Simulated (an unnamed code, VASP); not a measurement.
**Cs3CdBrF4: VASP beside the unnamed code**

```
Cs Cd F Br
1.0
    -4.82907    4.82907    7.98558
     4.82907   -4.82907    7.98558
     4.82907    4.82907   -7.98558
Cs Cd F Br
6 2 8 2
Direct
  0.15719 0.65719 0.81439
  0.84281 0.34281 0.18561
  0.65719 0.84281 0.50000
  0.34281 0.15719 0.50000
  0.75000 0.75000 0.00000
  0.25000 0.25000 0.00000
  0.25000 0.75000 0.50000
  0.75000 0.25000 0.50000
  0.80191 0.30191 0.80291
  0.49900 0.99900 0.19709
  0.30191 0.49900 0.50000
  0.99900 0.80191 0.50000
  0.19809 0.69809 0.19709
  0.50100 0.00100 0.80291
  0.69809 0.50100 0.50000
  0.00100 0.19809 0.50000
  0.00000 0.00000 0.00000
  0.50000 0.50000 0.00000
```

Alike in both runs: task relaxation of the atoms; functional PBE; k mesh 3 × 3 × 3; occupations fermi-dirac, width 0.02 eV; no spin polarisation.

|  | VASP | unnamed code |
| --- | --- | --- |
| version | VASP 6.6.1 | unnamed code |
| potentials or method | VASP PAW PBE potentials, release 64 (Cs_sv, Cd, F, Br) | plane-wave PAW, scalar-relativistic |
| plane-wave cutoff (eV) | 520 | 420 |
| valence electrons in the cell | 148 | 164 |

|  | VASP | unnamed code | unnamed code less VASP |
| --- | --- | --- | --- |
| gap on the k mesh at the Fermi level, each at its own relaxed structure (eV) | 3.34 | 3.40 | +0.059 |

VASP's potentials hold 148 valence electrons a cell and the unnamed code's 164, so a difference there can come from the potentials and not from the codes. The unnamed code's warnings: stress scf threshold loose.

Spin-orbit coupling is off throughout.

Run times:

|  | VASP | unnamed code |
| --- | --- | --- |
| wall time | not given | 126 s |
| run on | 4 cores (one MPI rank each) | 2 threads |
| processor | Intel Xeon Platinum 8488C (Sapphire Rapids) | Arm Neoverse V1 |
| launch command | `mpirun -np 4 vasp_std > vasp.out` | `dft run input.yaml --threads 2 --pin off --max-ram 5120MiB --backend cpu --events-out ev --progress --plain --runs-dir out` |

Each time is that of a single run on a host shared with other jobs, which can slow it. The unnamed code's time covers its whole relaxation, of 8 steps. The unnamed code was a development build. These times show the scale of the cost.
